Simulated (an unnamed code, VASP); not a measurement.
# TiC: VASP beside the unnamed code

```
CELL_PARAMETERS angstrom
2.16391 2.16391 0.00000
-2.16391 2.16391 0.00000
0.00000 0.00000 4.50094
ATOMIC_POSITIONS crystal
Ti 0.00000 0.00000 0.00000
Ti 0.50000 0.50000 0.50000
C 0.50000 0.50000 0.00000
C 0.00000 0.00000 0.50000
```

Change from the starting cell: strain along c alone, the other axes held, atoms relaxed: +4.0 %.

Alike in both runs: task single point; functional r2SCAN; k mesh 18 × 18 × 12; occupations gaussian, width 0.1 eV; no spin polarisation.

|  | VASP | unnamed code |
| --- | --- | --- |
| version | VASP 6.6.1 | unnamed code |
| potentials or method | VASP PAW PBE potentials, release 64 (Ti_sv, C) | scalar-relativistic, plane waves, PAW |
| plane-wave cutoff (eV) | 520 | 500 |
| valence electrons in the cell | 32 | 32 |

VASP gave:

| Property | Result |
| --- | --- |
| gap on the k mesh at the Fermi level (eV) | none |
| pressure (GPa) | -8.0 |
| traceless stress, the component that is largest in VASP (GPa) | -8.14 |

Question: What did the unnamed code give for the same quantities?

Answer: gap on the k mesh at the Fermi level (eV): none; pressure (GPa): -8.8; traceless stress, the component that is largest in VASP (GPa): -7.98.

VASP's potentials were made for PBE, not for r2SCAN. A gap of «none» marks a metal or a gap that the smearing closes. The functional is the same, so the differences come from potentials, cutoffs and numerics.

Run times:

|  | VASP | unnamed code |
| --- | --- | --- |
| wall time | not given | 44 s |
| run on | 1 core | 1 thread |
| processor | AMD EPYC 9R45 (Zen 5) | Arm Neoverse V1 |
| launch command | `mpirun -np 1 vasp_std > vasp.out` | `dft run input.yaml --threads 1 --pin off --max-ram 2560MiB --backend cpu --events-out ev --progress --plain --runs-dir out` |

Each run was timed once on a shared host, so it is rough. A time includes anything else that the run computed. The unnamed code was a development build.
